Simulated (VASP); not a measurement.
Crystal: ZnSe.

```
Zn Se
1.0
     0.00000    2.83243    2.83243
     2.83243    0.00000    2.83243
     2.83243    2.83243    0.00000
Zn Se
1 1
Direct
  0.00000 0.00000 0.00000
  0.75000 0.75000 0.75000
```

Base run:

- Program: VASP 6.6.1
- Functional: HSE06
- Potentials or basis: VASP PAW PBE potentials, release 64 (Zn, Se)
- Cutoff: 520 eV
- k mesh: 6 × 6 × 6
- Occupations: gaussian, width 0.01 eV
- Spin: no spin polarisation

Its results: band gap on the k mesh 2.41 eV; pressure 1.3 GPa.

**Question.** The run is repeated on the same cell with these changes: functional from HSE06 to PBE0; further incar settings from ALGO = Normal; EDIFF = 1e-07; NBANDS = 16 to ALGO = Normal; EDIFF = 1e-06; NBANDS = 16. What comes out?

**Answer.** Band gap on the k mesh 3.06 eV; pressure 1.0 GPa.

Caveats: the PAW data sets were made with another functional, which shifts forces and pressure a little.

Wall time of the runs with 2 atoms in the input: PBE0 single point, 40 min; HSE06 single point, 48 min. They ran on one MPI rank of Intel Xeon Platinum 8488C (Sapphire Rapids). This isn't a like-for-like benchmark. The hosts were shared with other jobs.
